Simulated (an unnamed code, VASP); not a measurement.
One calculation of SiO2, two programs

```
Si O
1.0
     4.15486    0.00000    0.00000
     0.00000    4.15486    0.00000
     0.00000    0.00000    2.66143
Si O
2 4
Cartesian
  2.0774 2.0774 1.3307
  0.0000 0.0000 0.0000
  2.8853 2.5373 -0.5800
  0.8079 3.3470 1.3307
  1.2696 1.2696 0.0000
  3.3470 0.8079 1.3307
```

Alike in both runs: task single point; functional LDA; k mesh 6 × 6 × 8; occupations gaussian, width 0.05 eV; no spin polarisation.

|  | VASP | unnamed code |
| --- | --- | --- |
| version | VASP 6.6.1 | unnamed code |
| potentials or method | VASP PAW LDA potentials, release 64 (Si, O), cutoff 600 eV | scalar-relativistic, plane waves, PAW |
| valence electrons in the cell | 32 | 32 |

The unnamed code gave:

| Property | Result |
| --- | --- |
| gap on the k mesh at the Fermi level (eV) | 4.51 |
| least direct gap on the mesh (eV) | 4.51 |
| rms of the force components (eV/Å) | 16.762 |

Q: What did VASP give for the same quantities?

A: gap on the k mesh at the Fermi level (eV): 4.49; least direct gap on the mesh (eV): 4.49; rms of the force components (eV/Å): 15.841.

LDA's correlation is that of Perdew and Zunger in VASP and of Perdew and Wang (1992) in the unnamed code. Atom by atom the forces differ by 0.932 eV/Å (rms over components).

Cost of the runs:

|  | VASP | unnamed code |
| --- | --- | --- |
| wall time | not given | 17 s |
| run on | 1 core | 2 threads |
| processor | Intel Xeon 8259CL | Arm Neoverse N1 |
| launch command | `mpirun -np 1 vasp_std > vasp.out` | `dft run input.yaml --threads 2 --pin off --max-ram 4096MiB --backend cpu --events-out ev --progress --plain --runs-dir out` |

Each run was timed once on a shared host, so it is rough. A time includes anything else that the run computed. The unnamed code was a development build.
